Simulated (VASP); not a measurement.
A run of VASP 6.6.1 is set up as follows.

Contents of INCAR:

```
SYSTEM = Zr2BP
PREC = Accurate
ENCUT = 420
EDIFF = 1E-6
ISMEAR = 0
SIGMA = 0.1
LREAL = .FALSE.
LASPH = .TRUE.
NELM = 200
ALGO = Normal
ISIF = 2
LWAVE = .FALSE.
LCHARG = .FALSE.
ISPIN = 2
MAGMOM = 1 1 0 0
LORBIT = 11
LMAXMIX = 4
LDIPOL = .TRUE.
IDIPOL = 3
DIPOL = 0.5 0.5 0.291
GGA = PE
NBANDS = 28
GGA_COMPAT = .FALSE.
NELMDL = -8
```

Contents of KPOINTS:

```
Automatic mesh
0
G
  4 4 1
  0 0 0
```

File POSCAR:

```
Zr2BP
1.0
    4.6406270733      0.0000000000      0.0000000000
    0.0000000000      4.6406270733      0.0000000000
    0.0000000000      0.0000000000     29.4854011200
Zr B P
2 1 1
Direct
    0.5000000000      0.5000000000      0.2964612238
    0.0000000000      0.0000000000      0.2964612238
    0.0000000000      0.5000000000      0.3105844497
    0.5000000000      0.0000000000      0.2589666930
```

Potentials or basis: VASP PAW PBE potentials, release 64 (Zr_sv, B, P).

Launch:

```console
$ cat potpaw_PBE.64/Zr_sv/POTCAR potpaw_PBE.64/B/POTCAR potpaw_PBE.64/P/POTCAR > POTCAR
$ mpirun -np 1 vasp_std > vasp.out
```

(1) Predict the largest force.

(2) Estimate the net moment.

(3) Estimate the band gap on the k mesh.

Results:

(1) 0.011 eV/Å.

(2) 0.00 μB per cell.

(3) zero (filled and empty bands touch).

Run time: the PBE single point behind this (4 atoms in its input) took 12 min of wall time on one MPI rank of AMD EPYC 7R13. The host was shared with other jobs, which can slow a run.
